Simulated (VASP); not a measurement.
Set up this calculation in VASP 6.6.1, as the native input.

```
Task                   : single point
Functional             : PBEsol
Potentials or basis    : VASP PAW PBE potentials, release 64 (Ir)
Cutoff                 : 500 eV
k mesh                 : 28 × 28 × 28
Occupations            : gaussian, width 0.1 eV
Spin                   : no spin polarisation
Dipole correction      : no
Further INCAR settings : ALGO = Normal; EDIFF = 1e-06; NBANDS = 10
```

The structure of Ir lies in POSCAR:

```
Ir
1.0
   -1.5380119641      1.5380119641      1.5380119641
    1.5380119641     -1.5380119641      1.5380119641
    1.5380119641      1.5380119641     -1.5380119641
Ir
1
Direct
    0.0000000000      0.0000000000      0.0000000000
```

This isn't the form of Ir at room conditions, which is fcc.

One way to write it, as run:

INCAR

```
SYSTEM = Ir
  PREC = Accurate
  ENCUT = 500
  EDIFF = 1E-6
  ISMEAR = 0
  SIGMA = 0.1
  LREAL = .FALSE.
  LASPH = .TRUE.
  NELM = 120
  ALGO = Normal
  ISIF = 2
  LWAVE = .FALSE.
  LCHARG = .TRUE.
  GGA = PS
  LELF = .TRUE.
  LVHAR = .TRUE.
  NBANDS = 10
  GGA_COMPAT = .FALSE.
```

KPOINTS

```
regular mesh
0
G
  28 28 28
  0 0 0
```

Potentials or basis: VASP PAW PBE potentials, release 64 (Ir).

Run with:

```bash
$ cat potpaw_PBE.64/Ir/POTCAR > POTCAR
$ mpirun -np 1 vasp_std > vasp.out
```

Results of the run:

* Pressure: 0.9 GPa
* Band gap on the k mesh: zero (an odd number of electrons rules out a gap without spin polarisation)

Caveat: the PAW data sets were made with another functional, which shifts forces and pressure a little; spin-orbit coupling is left out, which moves the levels of the heavy elements.

It took 90 s on 1 thread of Intel Xeon 8481C, with other jobs on the host, peak memory 0.2 GiB.
